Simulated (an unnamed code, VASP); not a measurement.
**One calculation of Ta2C, two programs**

Contents of INCAR:

```
PREC = Accurate
ENCUT = 520
EDIFF = 1E-6
ISMEAR = 0
SIGMA = 0.1
LREAL = F
LASPH = T
NELM = 100
ALGO = Normal
ISIF = 2
LWAVE = F
LCHARG = F
GGA = PS
NBANDS = 20
```

KPOINTS

```
regular mesh
0
Gamma
  4 4 4
```

POSCAR

```
Ta2C
1.0
    3.1269953695      0.0278657459      0.0245225195
   -1.5393652409      2.6471422471     -0.0113915460
    0.0390541105      0.0015993642      4.9840500141
Ta C
2 1
Direct
    0.3181010407      0.6533369423      0.2528364193
    0.6458859567      0.2960974728      0.7394656542
    0.0036776188     -0.0083256325     -0.0027342063
```

Input for the unnamed code:

```yaml
crystal:
  lattice:
    - [3.1269953695, 0.0278657459, 0.0245225195]
    - [-1.5393652409, 2.6471422471, -0.011391546]
    - [0.0390541105, 0.0015993642, 4.9840500141]
  atoms:
    - { symbol: Ta, position: [0.3181010407, 0.6533369423, 0.2528364193] }
    - { symbol: Ta, position: [0.6458859567, 0.2960974728, 0.7394656542] }
    - { symbol: C, position: [0.0036776188, -0.0083256325, -0.0027342063] }
basis:
  ecutwfc: 420
kpoints:
  mp_grid: { grid: [4, 4, 4] }
hamiltonian:
  xc: pbesol
scf:
  occupations: { method: gaussian, width: 0.1 }
output:
  forces: true
  stress: true
  eigenvalues: true
```

Change from the starting cell: kmesh displaced: [4, 4, 4] Gamma-centred.

Alike in both runs: task single point; functional PBEsol; k mesh 4 × 4 × 4; occupations gaussian, width 0.1 eV; no spin polarisation.

|  | VASP | unnamed code |
| --- | --- | --- |
| version | VASP 6.6.1 | unnamed code |
| potentials or method | VASP PAW PBE potentials, release 64 (Ta_pv, C), cutoff 520 eV | scalar-relativistic, plane waves, PAW |
| valence electrons in the cell | 26 | 30 |

|  | VASP | unnamed code | unnamed code less VASP |
| --- | --- | --- | --- |
| gap on the k mesh at the Fermi level (eV) | none | none | - |
| pressure (GPa) | -5.5 | -6.0 | -0.45 |
| traceless stress, the component that is largest in VASP (GPa) | 3.10 | 3.11 | +0.011 |
| rms of the force components (eV/Å) | 0.625 | 0.637 | +0.0117 |

VASP's potentials were made for PBE, not for PBEsol. Atom by atom the forces differ by 0.021 eV/Å (rms over components). A gap of «none» marks a metal or a gap that the smearing closes. VASP's potentials hold 26 valence electrons a cell and the unnamed code's 30, so a difference there can come from the potentials and not from the codes.

The k mesh is coarse, so the values compare programs but aren't converged. Neither program's run includes spin-orbit coupling.
